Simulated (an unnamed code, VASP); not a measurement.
# Two plane-wave programs on Ag

```
CELL_PARAMETERS angstrom
0.00000 2.07416 2.07416
2.07416 0.00000 2.07416
2.07416 2.07416 0.00000
ATOMIC_POSITIONS crystal
Ag 0.50000 0.50000 0.50000
```

Alike in both runs: functional PBE; k mesh 24 × 24 × 24; occupations fermi-dirac, width 0.15 eV; no spin polarisation.

The unnamed code relaxed the structure, and its values are those at the end. VASP's run is a single point on that final structure, the one shown.

|  | VASP | unnamed code |
| --- | --- | --- |
| version | VASP 6.6.1 | unnamed code |
| potentials or method | VASP PAW PBE potentials, release 64 (Ag) | scalar-relativistic, plane waves, PAW |
| plane-wave cutoff (eV) | 500 | 420 |
| valence electrons in the cell | 11 | 19 |

```tsv
	VASP	unnamed code	unnamed code less VASP
gap on the k mesh at the Fermi level (eV)	none	none	-
pressure (GPa)	-0.1	0.0	+0.07
```

A gap of «none» marks a metal or a gap that the smearing closes. The functional is the same, so the differences come from potentials, cutoffs and numerics. VASP's potentials hold 11 valence electrons a cell and the unnamed code's 19, so a difference there can come from the potentials and not from the codes.

Cost of the runs:

- unnamed code: 41 s of wall time on 1 thread of an Arm Neoverse N1, started by `dft run input.yaml --threads 1 --pin off --max-ram 2560MiB --backend cpu --events-out ev --progress --plain --runs-dir out`.

Each run was timed once on a host shared with other jobs, which can slow it. The unnamed code's time covers its whole relaxation, of 4 steps. The unnamed code was a development build.
